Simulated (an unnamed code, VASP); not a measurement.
Two plane-wave programs on ZrB

```xyz
2
Lattice="0.0000 2.4533 2.4533 2.4533 0.0000 2.4533 2.4533 2.4533 0.0000" Properties=species:S:1:pos:R:3 pbc="T T T"
Zr    0.0000    0.0000    0.0000
B     2.4533    2.4533    2.4533
```

Alike in both runs: functional PBE; k mesh 14 × 14 × 14; occupations fermi-dirac, width 0.15 eV; no spin polarisation.

The unnamed code relaxed the structure, and its values are those at the end. VASP's run is a single point on that final structure, the one shown.

|  | VASP | unnamed code |
| --- | --- | --- |
| version | VASP 6.6.1 | unnamed code |
| potentials or method | VASP PAW PBE potentials, release 64 (Zr_sv, B), cutoff 520 eV | scalar-relativistic, plane waves, PAW |
| valence electrons in the cell | 15 | 15 |

```tsv
	VASP	unnamed code	unnamed code less VASP
gap on the k mesh at the Fermi level (eV)	none	none	-
pressure (GPa)	0.1	0.0	-0.10
```

A gap of «none» marks a metal or a gap that the smearing closes. With one functional, cell and mesh, what is left measures potentials, basis and numerics.

Time and hardware:

- unnamed code: 7.5 s of wall time on 1 thread of an Arm Neoverse V2, started by `dft run input.yaml --threads 1 --pin off --max-ram 3072MiB --backend cpu --events-out ev --progress --plain --runs-dir out`.

Each time is that of a single run on a host shared with other jobs, which can slow it. The unnamed code's time covers its whole relaxation, of 4 steps. The unnamed code was a development build. These times show the scale of the cost.
